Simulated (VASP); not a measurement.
## CsSnI3: single point with PBEsol

CsSnI3:

```
Cs I Sn
1.0
     6.12183    0.00000    0.00000
     0.00000    6.12183    0.00000
     0.00000    0.00000    6.12183
Cs I Sn
1 3 1
Direct
  0.00000 0.00000 0.00000
  0.50000 0.50000 0.00000
  0.50000 0.00000 0.50000
  0.00000 0.50000 0.50000
  0.50000 0.50000 0.50000
```

| Quantity | Value |
| --- | --- |
| Program | VASP 6.6.1 |
| Task | single point |
| Functional | PBEsol |
| Potentials or basis | VASP PAW PBE potentials, release 64 (Cs_sv, I, Sn_d) |
| Cutoff | 520 eV |
| k mesh | 5 × 5 × 5 |
| Occupations | fermi-dirac, width 0.05 eV |
| Spin | no spin polarisation |
| Dipole correction | no |
| Further INCAR settings | ALGO = Normal; EDIFF = 1e-07; NBANDS = 30 |

- Pressure: 0.0 GPa
- Band gap on the k mesh: 1.69 eV

Levels at points of the mesh, in eV from the valence-band top:
```csv
k point,band 20,band 21,band 22,band 23,band 24,band 25
"(0.00, 0.00, 0.00)",-1.40,-1.40,-1.40,2.89,3.78,3.78
```

Wall time 79 s on 1 thread of Intel(R) Xeon(R) Platinum 8259CL CPU @ 2.50GHz (Skylake/Cascade Lake), on a shared host, peak memory 0.35 GiB.

Caveat: the PAW data sets were made with another functional, which shifts forces and pressure a little; spin-orbit coupling is left out, which moves the levels of the heavy elements; an odd mesh through Γ misses points on the zone boundary, where band edges can lie.
